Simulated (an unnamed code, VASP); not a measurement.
**Sr2I in VASP and in the unnamed code**

```
Sr I
1.0
     4.33498    0.00000    0.00000
    -2.16749    3.75420    0.00000
     0.00000    0.00000    8.44724
Sr I
2 1
Direct
  0.33333 0.66667 0.80137
  0.66667 0.33333 0.19863
  0.00000 0.00000 0.50000
```

Alike in both runs: functional PBE; k mesh 12 × 12 × 8; occupations gaussian, width 0.1 eV; no spin polarisation.

The unnamed code relaxed the structure, and its values are those at the end. VASP's run is a single point on that final structure, the one shown.

|  | VASP | unnamed code |
| --- | --- | --- |
| version | VASP 6.6.1 | unnamed code |
| potentials or method | VASP PAW PBE potentials, release 64 (Sr_sv, I) | scalar-relativistic, plane waves, PAW |
| plane-wave cutoff (eV) | 520 | 420 |
| valence electrons in the cell | 27 | 37 |

```tsv
	VASP	unnamed code	unnamed code less VASP
gap on the k mesh at the Fermi level (eV)	none	none	-
pressure (GPa)	0.0	0.0	-0.02
```

A gap of «none» marks a metal or a gap that the smearing closes. The functional is the same, so the differences come from potentials, cutoffs and numerics. VASP's potentials hold 27 valence electrons a cell and the unnamed code's 37, so a difference there can come from the potentials and not from the codes.

Spin-orbit coupling is off throughout.

Cost of the runs:

|  | VASP | unnamed code |
| --- | --- | --- |
| wall time | not given | 276 s |
| run on | 1 core | 1 thread |
| processor | Intel Xeon Platinum 8375C (Ice Lake) | Arm Neoverse V2 |
| launch command | `mpirun -np 1 vasp_std > vasp.out` | `dft run input.yaml --threads 1 --pin off --max-ram 2048MiB --backend cpu --events-out ev --progress --plain --runs-dir out` |

Each time is that of a single run on a shared host, so it is rough. The unnamed code's time covers its whole relaxation, of 11 steps. The unnamed code was a development build. These times show the scale of the cost.
